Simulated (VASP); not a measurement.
# Si (a cell with a defect) in VASP: notebook

The runs below take Si (a cell with a defect) through relaxation of the atoms, with LDA.

All numbers are computed with VASP 6.6.1; they aren't measurements. Logs are shortened: lines on timing, memory, paths and dates and some standing lists are left out, and cuts for length are marked.

## (1) The cell of the first run

The cell holds a defect, 15 atoms: a = 7.640 Å, b = 7.640 Å, c = 7.640 Å, α = 60.00°, β = 60.00°, γ = 60.00°.

## (2) Relaxation of the atoms, LDA (atoms taken out)

Contents of INCAR:

```
SYSTEM = Si
PREC = Accurate
ENCUT = 520
EDIFF = 1E-6
ISMEAR = 0
SIGMA = 0.02
LREAL = Auto
LASPH = .TRUE.
NELM = 80
ALGO = Normal
ISIF = 2
LWAVE = .FALSE.
LCHARG = .FALSE.
IBRION = 2
NSW = 80
EDIFFG = -0.02
NELECT = 62.0
```

Contents of KPOINTS:

```
regular mesh
0
G
  3 3 3
  0 0 0
```

Contents of POSCAR:

```
Si
1.0
    0.0000000000      5.4019422852     -5.4019422852
    5.4019422852      5.4019422852      0.0000000000
    5.4019422852      0.0000000000     -5.4019422852
Si
15
Direct
    0.1250000000      0.1250000000      0.1250000000
    0.1250000000      0.6250000000      0.1250000000
    0.6250000000      0.1250000000      0.1250000000
    0.6250000000      0.6250000000      0.1250000000
    0.1250000000      0.1250000000      0.6250000000
    0.1250000000      0.6250000000      0.6250000000
    0.6250000000      0.1250000000      0.6250000000
    0.6250000000      0.6250000000      0.6250000000
    0.2500000000      0.7500000000      0.2500000000
    0.2500000000      0.2500000000      0.2500000000
    0.7500000000      0.7500000000      0.2500000000
    0.2500000000      0.7500000000      0.7500000000
    0.2500000000      0.2500000000      0.7500000000
    0.7500000000      0.7500000000      0.7500000000
    0.7500000000      0.2500000000      0.7500000000
```

Potentials or basis: VASP PAW LDA potentials, release 64 (Si).

Run with:

```bash
$ cat potpaw_LDA.64/Si/POTCAR > POTCAR
$ mpirun -np 1 vasp_std > vasp.out
```

OUTCAR:

```text
SYSTEM = Si
   PREC = Accurate
   ENCUT = 520
   EDIFF = 1E-6
   ISMEAR = 0
   LREAL = Auto
   LASPH = .TRUE.
   NELM = 80
   ISIF = 2
   IBRION = 2
   NSW = 80
   EDIFFG = -0.02
   NELECT = 62.0

 ion  position               nearest neighbor table
   1  0.125  0.125  0.125-   9 2.34  13 2.34  10 2.34
   2  0.125  0.625  0.125-  10 2.34  11 2.34  12 2.34   9 2.34
   3  0.625  0.125  0.125-  10 2.34  11 2.34  15 2.34
   4  0.625  0.625  0.125-   9 2.34  14 2.34  11 2.34
   5  0.125  0.125  0.625-  10 2.34  12 2.34  15 2.34  13 2.34
   6  0.125  0.625  0.625-   9 2.34  13 2.34  14 2.34  12 2.34
   7  0.625  0.125  0.625-  13 2.34  14 2.34  15 2.34
   8  0.625  0.625  0.625-  11 2.34  12 2.34  15 2.34  14 2.34
   9  0.250  0.750  0.250-   1 2.34   4 2.34   6 2.34   2 2.34
  10  0.250  0.250  0.250-   2 2.34   3 2.34   5 2.34   1 2.34
  11  0.750  0.750  0.250-   2 2.34   3 2.34   8 2.34   4 2.34
  12  0.250  0.750  0.750-   2 2.34   5 2.34   8 2.34   6 2.34
  13  0.250  0.250  0.750-   1 2.34   6 2.34   7 2.34   5 2.34
  14  0.750  0.750  0.750-   4 2.34   6 2.34   7 2.34   8 2.34
  15  0.750  0.250  0.750-   3 2.34   5 2.34   8 2.34   7 2.34

  LATTYP: Found a face centered cubic cell.
 ALAT       =    10.8038845704

  Lattice vectors:

 A1 = (   0.0000000000,   5.4019422852,  -5.4019422852)
 A2 = (   5.4019422852,   5.4019422852,   0.0000000000)
 A3 = (   5.4019422852,   0.0000000000,  -5.4019422852)

Analysis of symmetry for initial positions (statically):
=====================================================================
 Subroutine PRICEL returns:
 Original cell was already a primitive cell.

 Routine SETGRP: Setting up the symmetry group for a
 face centered cubic supercell.

 Subroutine GETGRP returns: Found 24 space group operations
 (whereof  4 operations were pure point group operations)
 out of a pool of 48 trial point group operations.

The static configuration has the point symmetry C_2v.
 The point group associated with its full space group is T_d .

Analysis of symmetry for dynamics (positions and initial velocities):
=====================================================================
 Subroutine PRICEL returns:
 Original cell was already a primitive cell.

 Routine SETGRP: Setting up the symmetry group for a
 face centered cubic supercell.

 Subroutine GETGRP returns: Found 24 space group operations
 (whereof  4 operations were pure point group operations)
 out of a pool of 48 trial point group operations.

The dynamic configuration has the point symmetry C_2v.
 The point group associated with its full space group is T_d .

[... 93 lines left out ...]
 SYSTEM =  Si
   PREC   = accura    normal or accurate (medium, high low for compatibility)
   ISTART =      0    job   : 0-new  1-cont  2-samecut
   ICHARG =      2    charge: 1-file 2-atom 10-const
   ISPIN  =      1    spin polarized calculation?
   LNONCOLLINEAR =      F non collinear calculations
   LSORBIT =      F    spin-orbit coupling
   LASPH  =      T    aspherical Exc in radial PAW
   ENCUT  =  520.0 eV  38.22 Ry    6.18 a.u.  14.20 14.20 14.20*2*pi/ulx,y,z
   NELM   =     80;   NELMIN=  2; NELMDL= -5     # of ELM steps
   EDIFF  = 0.1E-05   stopping-criterion for ELM
   LREAL  =      T    real-space projection
   EDIFFG = -.2E-01   stopping-criterion for IOM
   NSW    =     80    number of steps for IOM
   IBRION =      2    ionic relax: 0-MD 1-quasi-New 2-CG
   NFREE  =      1    steps in history (QN), initial steepest desc. (CG)
   ISIF   =      2    stress and relaxation
   ISYM   =      2    0-nonsym 1-usesym 2-fastsym
   POTIM  = 0.5000    time-step for ionic-motion
   TEBEG  =    0.0;   TEEND  =   0.0 temperature during run
   PSTRESS=    0.0 pullay stress
   NELECT =      62.0000    total number of electrons
   NUPDOWN=      -1.0000    fix difference up-down
   EMIN   =  10.00;   EMAX   =-10.00  energy-range for DOS
   EFERMI =   0.00;   METHOD = LEGACY
   ISMEAR =     0;   SIGMA  =   0.02  broadening in eV -4-tet -1-fermi 0-gaus
   EFERMI_NEDOS =   21; number of points for ismear=-14 and -15
   IALGO  =     38    algorithm
   IMIX   =      4    mixing-type and parameters
     AMIX     =   0.40;   BMIX     =  1.00
     AMIX_MAG =   1.60;   BMIX_MAG =  1.00
  volume/ion in A,a.u.               =      21.02       141.84
  Fermi-wavevector in a.u.,A,eV,Ry     =   0.952019  1.799054 12.331498  0.906340
  Thomas-Fermi vector in A             =   2.080543
   LORBIT       =      0    0 simple, 1 ext, 2 COOP (PROOUT), +10 PAW based schemes
   GGA     = CA    functional components
   LHFCALC =     F    Hartree Fock is set to
   AEXX    =    0.0000 exact exchange contribution
   IVDW    =     0    specifies the selected vdW correction
   LEPSILON=     F    determine dielectric tensor
   LRPA    =     F    only Hartree local field effects (RPA)
 conjugate gradient relaxation of ions
 non-spin polarized calculation
 Gauss-broadening in eV      SIGMA  =   0.02
  energy-cutoff  :      520.00
  volume of cell :      315.27
 maximum number of plane-waves:      8492
 NGX is ok and might be reduce to    60

--------------------------------------- Ionic step        1  -------------------------------------------

 number of electron      61.9999999 magnetization

 Free energy of the ion-electron system (eV)
  ---------------------------------------------------
  ext. energy  EPLUGINS =         0.00000000
  ---------------------------------------------------
  free energy    TOTEN  =       -74.45294149 eV

  energy without entropy =      -74.44776198  energy(sigma->0) =      -74.45035173

------------------------ aborting loop because EDIFF is reached ----------------------------------------

  FORCE on cell =-STRESS in cart. coord.  units (eV):
  Direction    XX          YY          ZZ          XY          YZ          ZX
  --------------------------------------------------------------------------------------
  -------------------------------------------------------------------------------------
  Total       14.8212851     14.8212851     14.8212851     -0.0000000      0.0000000      0.0000000
  in kB       75.3210957     75.3210957     75.3210957     -0.0000000      0.0000000      0.0000000
  external PRESSURE =      75.3210957 kB  Pullay stress =       0.0000000 kB
[... 330 lines left out ...]
--------------------------------------- Ionic step        8  -------------------------------------------

 number of electron      62.0000000 magnetization

 Free energy of the ion-electron system (eV)
  ---------------------------------------------------
  ext. energy  EPLUGINS =         0.00000000
  ---------------------------------------------------
  free energy    TOTEN  =       -74.97926422 eV

  energy without entropy =      -74.97592372  energy(sigma->0) =      -74.97759397

 E-fermi :   5.9615     XC(G=0):  -9.5865

 val. band max:        5.8544278087   @ k =   0.0000   0.0000   0.0000
 cond. band min:       5.9731898775   @ k =   0.0000   0.0000   0.0000
 fundamental gap:      0.1187620689
 Fermi energy:         5.9614836686

 k-point     1 :       0.0000    0.0000    0.0000
  band No.  band energies     occupation
      1      -6.4713      2.00000
      2      -4.1752      2.00000
      3      -4.1752      2.00000
      4      -4.1752      2.00000
      5      -3.6653      2.00000
      6      -2.4030      2.00000
[... 199 lines left out ...]
  FREE ENERGIE OF THE ION-ELECTRON SYSTEM (eV)
  ---------------------------------------------------
  free  energy   TOTEN  =       -74.9792642227 eV

  energy  without entropy=      -74.9759237208  energy(sigma->0) =      -74.97759397

 reached required accuracy - stopping structural energy minimisation
```

CONTCAR:

```text
Si
   1.00000000000000
     0.0000000000000000    5.4019422851999996   -5.4019422851999996
     5.4019422851999996    5.4019422851999996    0.0000000000000000
     5.4019422851999996    0.0000000000000000   -5.4019422851999996
  Si
    15
Direct
[... 19 lines left out ...]
  0.00000000E+00  0.00000000E+00  0.00000000E+00
  0.00000000E+00  0.00000000E+00  0.00000000E+00
  0.00000000E+00  0.00000000E+00  0.00000000E+00
  0.00000000E+00  0.00000000E+00  0.00000000E+00
  0.00000000E+00  0.00000000E+00  0.00000000E+00
  0.00000000E+00  0.00000000E+00  0.00000000E+00
  0.00000000E+00  0.00000000E+00  0.00000000E+00
  0.00000000E+00  0.00000000E+00  0.00000000E+00
  0.00000000E+00  0.00000000E+00  0.00000000E+00
  0.00000000E+00  0.00000000E+00  0.00000000E+00
  0.00000000E+00  0.00000000E+00  0.00000000E+00
  0.00000000E+00  0.00000000E+00  0.00000000E+00
```

Run time: 5.7 min. Hardware: 1 thread of Intel Xeon Platinum 8259CL at 2.50GHz (Skylake/Cascade Lake), shared host; peak memory 0.36 GiB.

What came out:

```yaml
Free_energy: -74.9793 eV
Energy_gained_by_relaxing: 35.1 meV/atom
Ionic_steps: 8
Largest_force_after_relaxing: 0.003 eV/Å
```

Forces in eV/Å, atoms in the order of the input:
```
Si   0.000  0.000  0.000
Si   0.002 -0.002 -0.002
Si   0.000  0.000  0.000
Si   0.000  0.000  0.000
Si   0.002  0.002  0.002
Si  -0.002 -0.002  0.002
Si   0.000  0.000  0.000
Si  -0.002  0.002 -0.002
Si   0.000  0.003  0.000
Si  -0.003  0.000  0.000
Si   0.000  0.000  0.003
Si   0.000  0.000  0.000
Si   0.000  0.000 -0.003
Si   0.003  0.000  0.000
Si   0.000 -0.003  0.000
```

Step by step:
```
step  energy change (eV)  largest force (eV/Å)  pressure (GPa)
   1              0.0000                0.7877            7.53
   2             -0.1290                0.6567            7.11
   3             -0.3514                0.5608            6.29
   4             -0.4494                0.4305            4.12
   5             -0.4937                0.2970            4.97
   6             -0.5248                0.1024            4.66
   7             -0.5258                0.0412            4.70
   8             -0.5263                0.0032            4.69
```

Final structure:
```yaml
crystal:
  lattice:
    - [0.00000, 5.40194, -5.40194]
    - [5.40194, 5.40194, 0.00000]
    - [5.40194, 0.00000, -5.40194]
  atoms:
    - { symbol: Si, position: [0.08262, 0.13913, 0.13913] }
    - { symbol: Si, position: [0.12359, 0.62359, 0.12924] }
    - { symbol: Si, position: [0.63913, 0.13913, 0.13913] }
    - { symbol: Si, position: [0.63913, 0.58262, 0.13913] }
    - { symbol: Si, position: [0.12359, 0.12924, 0.62359] }
    - { symbol: Si, position: [0.12359, 0.62359, 0.62359] }
    - { symbol: Si, position: [0.63913, 0.13913, 0.58262] }
    - { symbol: Si, position: [0.62924, 0.62359, 0.62359] }
    - { symbol: Si, position: [0.25644, 0.75644, 0.24356] }
    - { symbol: Si, position: [0.25644, 0.24356, 0.24356] }
    - { symbol: Si, position: [0.74356, 0.75644, 0.24356] }
    - { symbol: Si, position: [0.25000, 0.75000, 0.75000] }
    - { symbol: Si, position: [0.25644, 0.24356, 0.75644] }
    - { symbol: Si, position: [0.74356, 0.75644, 0.75644] }
    - { symbol: Si, position: [0.74356, 0.24356, 0.75644] }
```

Levels at points of the mesh, in eV from the Fermi level:
| k point | band 29 | band 30 | band 31 | band 32 | band 33 | band 34 |
| --- | --- | --- | --- | --- | --- | --- |
| (0.00, 0.00, 0.00) | -0.96 | -0.11 | -0.11 | 0.01 | 0.01 | 0.01 |

Caveat: the cell carries a net charge on a neutralising background, which shifts energy and pressure; the cell differs from its parent crystal (atoms taken out); the cell is charged against a uniform background, so pressure and absolute levels hang on convention.

## (3) Relaxation of the atoms, LDA (atoms taken out)

Contents of INCAR:

```
SYSTEM = Si
  PREC = Accurate
  ENCUT = 520
  EDIFF = 1E-7
  ISMEAR = 0
  SIGMA = 0.02
  LREAL = Auto
  LASPH = .True.
  NELM = 60
  ALGO = Normal
  ISIF = 2
  LWAVE = .False.
  LCHARG = .False.
  IBRION = 2
  NSW = 80
  EDIFFG = -0.02
  NELECT = 62.0
```

Contents of KPOINTS:

```
Automatic mesh
0
Gamma
  3 3 3
  0 0 0
```

POSCAR, as its differences from that of step 2:

```diff
@@ -8,3 +8,3 @@
 Direct
-    0.1250000000      0.1250000000      0.1250000000
+   -0.2500000000      0.2500000000      0.2500000000
     0.1250000000      0.6250000000      0.1250000000
```

Potentials or basis: VASP PAW LDA potentials, release 64 (Si).

Run with:

```bash
$ cat potpaw_LDA.64/Si/POTCAR > POTCAR
$ mpirun -np 1 vasp_std > vasp.out
```

Run time: 6.6 min. Hardware: 1 thread of Intel Xeon Platinum 8259CL at 2.50GHz (Skylake/Cascade Lake), shared host; peak memory 0.36 GiB.

It converged, with:

```
Free energy                  : -74.9795 eV
Energy gained by relaxing    : 35.1 meV/atom
Ionic steps                  : 8
Largest force after relaxing : 0.007 eV/Å
```

Forces in eV/Å, atoms in the order of the input:
```
Si   0.003 -0.003  0.003
Si   0.000  0.000 -0.004
Si   0.004  0.000  0.000
Si   0.000 -0.004  0.000
Si   0.000  0.004  0.000
Si  -0.004  0.000  0.000
Si   0.000  0.000  0.004
Si   0.000  0.000  0.000
Si  -0.003 -0.003 -0.003
Si   0.003  0.003 -0.003
Si  -0.004  0.004  0.004
Si   0.004 -0.004  0.004
Si  -0.003  0.003  0.003
Si   0.004  0.004 -0.004
Si  -0.004 -0.004 -0.004
```

Step by step:
```
step  energy change (eV)  largest force (eV/Å)  pressure (GPa)
   1              0.0000                0.7875            7.53
   2             -0.1289                0.6545            7.11
   3             -0.3317                0.5660            6.36
   4             -0.4780                0.3531            4.44
   5             -0.4938                0.2985            4.96
   6             -0.5248                0.1056            4.64
   7             -0.5260                0.0436            4.68
   8             -0.5265                0.0066            4.67
```

Final structure:
```yaml
crystal:
  lattice:
    - [0.00000, 5.40194, -5.40194]
    - [5.40194, 5.40194, 0.00000]
    - [5.40194, 0.00000, -5.40194]
  atoms:
    - { symbol: Si, position: [0.79244, 0.23585, 0.23585] }
    - { symbol: Si, position: [0.13143, 0.61857, 0.13143] }
    - { symbol: Si, position: [0.61857, 0.13143, 0.13143] }
    - { symbol: Si, position: [0.61857, 0.61857, 0.13143] }
    - { symbol: Si, position: [0.13143, 0.13143, 0.61857] }
    - { symbol: Si, position: [0.13143, 0.61857, 0.61857] }
    - { symbol: Si, position: [0.61857, 0.13143, 0.61857] }
    - { symbol: Si, position: [0.62500, 0.62500, 0.62500] }
    - { symbol: Si, position: [0.23585, 0.79244, 0.23585] }
    - { symbol: Si, position: [0.23585, 0.23585, 0.23585] }
    - { symbol: Si, position: [0.75140, 0.75140, 0.24579] }
    - { symbol: Si, position: [0.24579, 0.75140, 0.75140] }
    - { symbol: Si, position: [0.23585, 0.23585, 0.79244] }
    - { symbol: Si, position: [0.75140, 0.75140, 0.75140] }
    - { symbol: Si, position: [0.75140, 0.24579, 0.75140] }
```

Levels at points of the mesh, in eV from the Fermi level:
```tsv
k point	band 27	band 28	band 29	band 30	band 31	band 32	band 33	band 34	band 35	band 36
(0.00, 0.00, 0.00)	-0.96	-0.96	-0.96	-0.11	-0.11	0.01	0.01	0.01	0.25	0.84
```

Caveat: the cell carries a net charge on a neutralising background, which shifts energy and pressure; the cell differs from its parent crystal (atoms taken out); the cell is charged against a uniform background, so pressure and absolute levels hang on convention.
